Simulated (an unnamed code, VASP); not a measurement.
# Two plane-wave programs on Ti16GeN14

```
Ti N Ge
1.0
    -4.24659    4.24659    4.24659
     4.24659   -4.24659    4.24659
     4.24659    4.24659   -4.24659
Ti N Ge
16 14 1
Cartesian
  0.2921 0.0528 0.0870
  4.2450 2.0109 -2.1711
  3.8521 0.0797 0.1127
  4.2425 -2.2086 2.0447
  2.1510 4.2839 -2.2853
  2.0965 2.3635 -0.3829
  2.0984 -0.4155 2.3811
  2.1533 -2.3166 4.3048
  -0.0230 4.1896 -0.0376
  -0.1359 2.2620 2.2895
  -0.0113 -0.0650 4.2153
  4.3891 2.2402 2.2672
  -2.1413 4.2557 2.0302
  -2.1412 1.9980 4.2737
  2.1446 4.1856 2.1810
  2.1446 2.1646 4.2137
  2.1206 2.0255 -2.2544
  2.1208 -2.2805 2.0746
  6.3591 -0.0759 -0.0343
  0.0090 2.0937 -0.0489
  0.0091 -0.0822 2.1236
  4.2197 2.0936 -0.0514
  4.2196 -0.0852 2.1241
  -2.1134 2.0053 2.0535
  2.1152 4.2504 -0.0601
  2.1154 -0.1096 4.2802
  0.0385 6.3619 0.0183
  -0.0397 4.2291 2.1682
  -0.0383 2.1343 4.2606
  0.0397 -0.0134 6.3952
  2.1248 1.7894 1.8174
```

Alike in both runs: task single point; functional PBE; k mesh 2 × 2 × 2; occupations methfessel-paxton of order 1, width 0.1 eV; no spin polarisation.

|  | VASP | unnamed code |
| --- | --- | --- |
| version | VASP 6.6.1 | unnamed code |
| potentials or method | VASP PAW PBE potentials, release 64 (Ti_sv, N, Ge_d) | plane-wave PAW DFT |
| plane-wave cutoff (eV) | 520 | 420 |
| valence electrons in the cell | 276 | 276 |

|  | VASP | unnamed code | unnamed code less VASP |
| --- | --- | --- | --- |
| rms of the force components (eV/Å) | 0.581 | 0.577 | -0.0038 |

The functional is the same, so the differences come from potentials, cutoffs and numerics.

The k mesh is coarse, so the values compare programs but aren't converged.

How long it took:

- unnamed code: 3.6 s of wall time on 8 threads of an Intel Xeon Platinum 8488C (Sapphire Rapids), started by `dft run input.yaml --threads 8 --pin off --max-ram 19783MiB --backend cpu --events-out ev --progress --plain --runs-dir out`.

Each time is that of a single run on a host shared with other jobs, which can slow it. A run may also have computed things that aren't shown. The unnamed code was a development build. These times show the scale of the cost.
